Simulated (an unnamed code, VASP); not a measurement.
**SrTiO3 in VASP and in the unnamed code**

The input INCAR:

```
PREC = Accurate
ENCUT = 600
EDIFF = 1E-6
ISMEAR = 0
SIGMA = 0.02
LREAL = F
LASPH = T
NELM = 150
ALGO = Normal
ISIF = 3
LWAVE = F
LCHARG = F
LMAXMIX = 4
LDAU = T
LDAUTYPE = 2
LDAUL = -1 2 -1
LDAUU = 0 4 0
LDAUJ = 0 0 0
LDAUPRINT = 1
GGA = PE
IBRION = 2
NSW = 100
EDIFFG = -0.005
```

The input KPOINTS:

```
Automatic mesh
0
Gamma
  8 8 8
```

File POSCAR:

```
SrTiO3
1.0
    3.9127013100      0.0000000000      0.0000000000
    0.0000000000      3.9127013100      0.0000000000
    0.0000000000      0.0000000000      3.9127013100
Sr Ti O
1 1 3
Direct
    0.0000000000      0.0000000000      0.0000000000
    0.5000000000      0.5000000000      0.5000000000
    0.5000000000      0.0000000000      0.5000000000
    0.5000000000      0.5000000000      0.0000000000
    0.0000000000      0.5000000000      0.5000000000
```

Input for the unnamed code:

```yaml
crystal:
  lattice:
    - [3.91270131, 0.0, 0.0]
    - [0.0, 3.91270131, 0.0]
    - [0.0, 0.0, 3.91270131]
  atoms:
    - { symbol: Sr, position: [0.0, 0.0, 0.0] }
    - { symbol: Ti, position: [0.5, 0.5, 0.5] }
    - { symbol: O, position: [0.5, 0.0, 0.5] }
    - { symbol: O, position: [0.5, 0.5, 0.0] }
    - { symbol: O, position: [0.0, 0.5, 0.5] }
basis:
  ecutwfc: 420
kpoints:
  mp_grid: { grid: [8, 8, 8] }
hamiltonian:
  xc: pbe
  hubbard: { sites: [{ species: Ti, l: d, u_eff: 4.0 }] }
scf:
  occupations: { method: gaussian, width: 0.02 }
output:
  forces: true
  stress: true
  eigenvalues: true
relax:
  adjacent_minimum: "off"
  f_tol: 0.005
  max_steps: 80
  cell: { stress_tol: 0.05 }
```

Alike in both runs: task relaxation of cell and atoms; functional PBE; k mesh 8 × 8 × 8; occupations gaussian, width 0.02 eV; no spin polarisation; Hubbard terms Ti d U = 4.0 eV.

|  | VASP | unnamed code |
| --- | --- | --- |
| version | VASP 6.6.1 | unnamed code |
| potentials or method | VASP PAW PBE potentials, release 64 (Sr_sv, Ti_sv, O) | scalar-relativistic, plane waves, PAW |
| plane-wave cutoff (eV) | 600 | 420 |
| valence electrons in the cell | 40 | 40 |

|  | VASP | unnamed code | unnamed code less VASP |
| --- | --- | --- | --- |
| gap on the k mesh at the Fermi level, each at its own relaxed structure (eV) | 2.27 | 2.30 | +0.025 |
| relaxed volume (Å³/atom) | 12.49 | 12.30 | -0.189 |
| relaxed length of the cell vector where the two differ most in proportion (Å) | 3.967 | 3.947 | -0.0201 |

The programs project onto different local orbitals, so the same U acts differently, and such runs can settle in different states.

Cost of the runs:

- unnamed code: 24 s of wall time on 1 thread of an Arm Neoverse V2, started by `dft run input.yaml --threads 1 --pin off --max-ram 2560MiB --backend cpu --events-out ev --progress --plain --runs-dir out`.

Each time is that of a single run on a host shared with other jobs, which can slow it. The unnamed code's time covers its whole relaxation, of 6 steps. The unnamed code was a development build.
